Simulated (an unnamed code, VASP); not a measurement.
La2Y2O: VASP beside the unnamed code

The input INCAR:

```
ALGO = Normal
EDIFF = 1E-6
EDIFFG = -0.08
ENCUT = 600
GGA = PE
IBRION = 2
ISIF = 3
ISMEAR = 0
LASPH = True
LCHARG = False
LREAL = False
LWAVE = False
NELM = 60
NSW = 36
PREC = Accurate
SIGMA = 0.2
```

Contents of KPOINTS:

```
k-points
0
Gamma
  5 5 2
```

Contents of POSCAR:

```
La2Y2O
1.0
    3.5200000000      0.0000000000      0.0000000000
   -1.7600000000      3.0484094200      0.0000000000
    0.0000000000      0.0000000000     10.9000000000
La Y O
2 2 1
Direct
    0.3333333300      0.6666666700      0.6300000000
    0.6666666700      0.3333333300      0.3700000000
    0.3333333300      0.6666666700      0.1150000000
    0.6666666700      0.3333333300      0.8850000000
    0.0000000000      0.0000000000      0.0000000000
```

Input for the unnamed code:

```yaml
crystal:
  lattice:
    - [3.52, 0.0, 0.0]
    - [-1.76, 3.04840942, 0.0]
    - [0.0, 0.0, 10.9]
  atoms:
    - { symbol: La, position: [0.33333333, 0.66666667, 0.63] }
    - { symbol: La, position: [0.66666667, 0.33333333, 0.37] }
    - { symbol: "Y", position: [0.33333333, 0.66666667, 0.115] }
    - { symbol: "Y", position: [0.66666667, 0.33333333, 0.885] }
    - { symbol: O, position: [0.0, 0.0, 0.0] }
basis:
  ecutwfc: 420
kpoints:
  mp_grid: { grid: [5, 5, 2] }
hamiltonian:
  xc: pbe
scf:
  occupations: { method: gaussian, width: 0.2 }
  lower_state_search: "off"
output:
  forces: true
  stress: true
  eigenvalues: true
relax:
  adjacent_minimum: "off"
  f_tol: 0.08
  max_steps: 16
  cell: { stress_tol: 0.8 }
```

Alike in both runs: task relaxation of cell and atoms; functional PBE; k mesh 5 × 5 × 2; occupations gaussian, width 0.2 eV; no spin polarisation.

```csv
,VASP,unnamed code
version,VASP 6.6.1,unnamed code
potentials or method,"VASP PAW PBE potentials, release 64 (La, Y_sv, O), cutoff 600 eV","scalar-relativistic, plane waves, PAW"
valence electrons in the cell,50,50
```

```csv
,VASP,unnamed code,unnamed code less VASP
"gap on the k mesh at the Fermi level, each at its own relaxed structure (eV)",none,none,-
relaxed volume (Å³/atom),27.12,26.87,-0.248
relaxed cell length with the largest relative difference (Å),11.965,11.866,-0.0992
```

A gap of «none» marks a metal or a gap that the smearing closes.

The k mesh is coarse, so the values compare programs but aren't converged. Neither program's run includes spin-orbit coupling. Noted on VASP's run: the volume moved by over 15 %.

Run times:

|  | VASP | unnamed code |
| --- | --- | --- |
| wall time | not given | 15 s |
| run on | 1 core | 1 thread |
| processor | Intel Xeon 6975P-C (Granite Rapids) | Arm Neoverse V2 |
| launch command | `mpirun -np 1 vasp_std > vasp.out` | `dft run input.yaml --threads 1 --pin off --max-ram 2560MiB --backend cpu --events-out ev --progress --plain --runs-dir out` |

Each run was timed once on a shared host, so it is rough. The unnamed code's time covers its whole relaxation, of 5 steps. The unnamed code was a development build. These times show the scale of the cost.
